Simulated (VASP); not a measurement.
The system is FeO.

```xyz
2
Lattice="0.0000 2.1838 2.1838 2.1838 0.0000 2.1838 2.1838 2.1838 0.0000" Properties=species:S:1:pos:R:3 pbc="T T T"
Fe    0.0000    0.0000    0.0000
O     2.1838    2.1838    2.1838
```

Base run:

```yaml
Program: VASP 6.6.1
Functional: PBEsol
Dispersion: D4
Potentials_or_basis: VASP PAW PBE potentials, release 64 (Fe, O)
Cutoff: 520 eV
k_mesh: 11 × 11 × 11
Occupations: fermi-dirac, width 0.05 eV
Spin: collinear spin, ferromagnetic start
Starting_moments: "[3.0, 0.0] μB"
```

Its results: band gap on the k mesh zero (filled and empty bands overlap); pressure -16.8 GPa; net moment 4.00 μB per cell; site moments Fe +3.62; O +0.29 μB.

Q: The run is repeated on the same cell with these changes: functional from PBEsol to revPBE; dispersion from D4 to none. What comes out?

A: Band gap on the k mesh zero (filled and empty bands overlap); pressure -3.0 GPa; net moment 4.00 μB per cell; site moments Fe +3.63; O +0.29 μB.

Several settings changed at once.

Caveats: the PAW data sets were made with another functional, which shifts forces and pressure a little; a cell with one magnetic atom can't hold antiferromagnetic order, which such compounds often take; semilocal functionals often make such compounds metallic where correlation or magnetic order opens a gap, which also shifts bond lengths; the cell stands under tension (at least some runs).

Wall times with 2 atoms in the input: PBEsol+D4 single point, 71 s; revPBE single point, 71 s. They ran on one MPI rank of Intel Xeon 8259CL. Launch command: `mpirun -np 1 vasp_std > vasp.out`. The times give a sense of scale, and aren't a controlled comparison. The hosts were shared with other jobs, which can slow a run.
